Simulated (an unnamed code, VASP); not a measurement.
# SiO2: VASP beside the unnamed code

```xyz
6
Lattice="4.1854 0.0000 0.0000 0.0000 4.1854 0.0000 0.0000 0.0000 2.6687" Properties=species:S:1:pos:R:3 pbc="T T T"
Si    2.0927    2.0927    1.2594
Si    0.0000    0.0000   -0.0750
O     2.9042    2.9042    0.0000
O     0.8115    3.3739    1.3344
O     1.2812    1.2812    0.0000
O     3.3739    0.8115    1.3344
```

Change from the starting cell: all Si atoms moved +0.075 Å, as atom 1 towards its neighbour atom 1 (Si) at 2.669 Å.

Alike in both runs: task single point; functional r2SCAN; k mesh 6 × 6 × 8; occupations gaussian, width 0.05 eV; no spin polarisation.

|  | VASP | unnamed code |
| --- | --- | --- |
| version | VASP 6.6.1 | unnamed code |
| potentials or method | VASP PAW PBE potentials, release 64 (Si, O) | scalar-relativistic, plane waves, PAW |
| plane-wave cutoff (eV) | 520 | 500 |
| valence electrons in the cell | 32 | 32 |

|  | VASP | unnamed code | unnamed code less VASP |
| --- | --- | --- | --- |
| gap on the k mesh at the Fermi level (eV) | 6.46 | 6.47 | +0.004 |
| least direct gap on the mesh (eV) | 6.46 | 6.47 | +0.004 |
| pressure (GPa) | 2.0 | 1.5 | -0.45 |
| traceless stress, the component that is largest in VASP (GPa) | 1.25 | 0.63 | -0.617 |
| rms of the force components (eV/Å) | 0.750 | 0.732 | -0.0177 |

VASP's potentials were made for PBE, not for r2SCAN. Atom by atom the forces differ by 0.021 eV/Å (rms over components). With one functional, cell and mesh, what is left measures potentials, basis and numerics.

Time and hardware:

|  | VASP | unnamed code |
| --- | --- | --- |
| wall time | not given | 5.5 s |
| run on | 1 core | 1 thread |
| processor | AMD EPYC 9R45 (Zen 5) | Intel Xeon 6975P-C (Granite Rapids) |
| launch command | `mpirun -np 1 vasp_std > vasp.out` | `dft run input.yaml --threads 1 --pin off --max-ram 2560MiB --backend cpu --events-out ev --progress --plain --runs-dir out` |

Each run was timed once on a shared host, so it is rough. A time includes anything else that the run computed. The unnamed code was a development build.
